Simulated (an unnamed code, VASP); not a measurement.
# One calculation of SnO2, two programs

```
Sn O
1.0
     4.82770    0.00000    0.09052
     0.00000    4.82770    0.00000
     0.06071    0.00000    3.23799
Sn O
2 4
Cartesian
  0.0000 0.0000 0.0000
  2.4442 2.4139 1.6643
  1.4802 1.4802 0.0278
  0.9640 3.8941 1.6365
  3.3475 3.3475 0.0628
  3.9244 0.9337 1.6920
```

Change from the starting cell: strain +0.0375 x Voigt [0, 0, 0, 0, 1, 0], atoms carried along.

Alike in both runs: task single point; functional PBE; k mesh 6 × 6 × 8; occupations gaussian, width 0.05 eV; no spin polarisation.

|  | VASP | unnamed code |
| --- | --- | --- |
| version | VASP 6.6.1 | unnamed code |
| potentials or method | VASP PAW PBE potentials, release 64 (Sn_d, O) | scalar-relativistic, plane waves, PAW |
| plane-wave cutoff (eV) | 520 | 420 |
| valence electrons in the cell | 52 | 52 |

```tsv
	VASP	unnamed code	unnamed code less VASP
gap on the k mesh at the Fermi level (eV)	0.68	0.69	+0.011
least direct gap on the mesh (eV)	0.68	0.69	+0.011
pressure (GPa)	0.9	0.3	-0.60
traceless stress, the component that is largest in VASP (GPa)	-3.73	-3.68	+0.051
rms of the force components (eV/Å)	0.080	0.075	-0.0051
```

Atom by atom the forces differ by 0.009 eV/Å (rms over components).

Run times:

|  | VASP | unnamed code |
| --- | --- | --- |
| wall time | not given | 15 s |
| run on | 1 core | 1 thread |
| processor | Intel Xeon 8259CL | Arm Neoverse V1 |
| launch command | `mpirun -np 1 vasp_std > vasp.out` | `dft run input.yaml --threads 1 --pin off --max-ram 2560MiB --backend cpu --events-out ev --progress --plain --runs-dir out` |

Each time is that of a single run on a shared host, so it is rough. A run may also have computed things that aren't shown. The unnamed code was a development build.
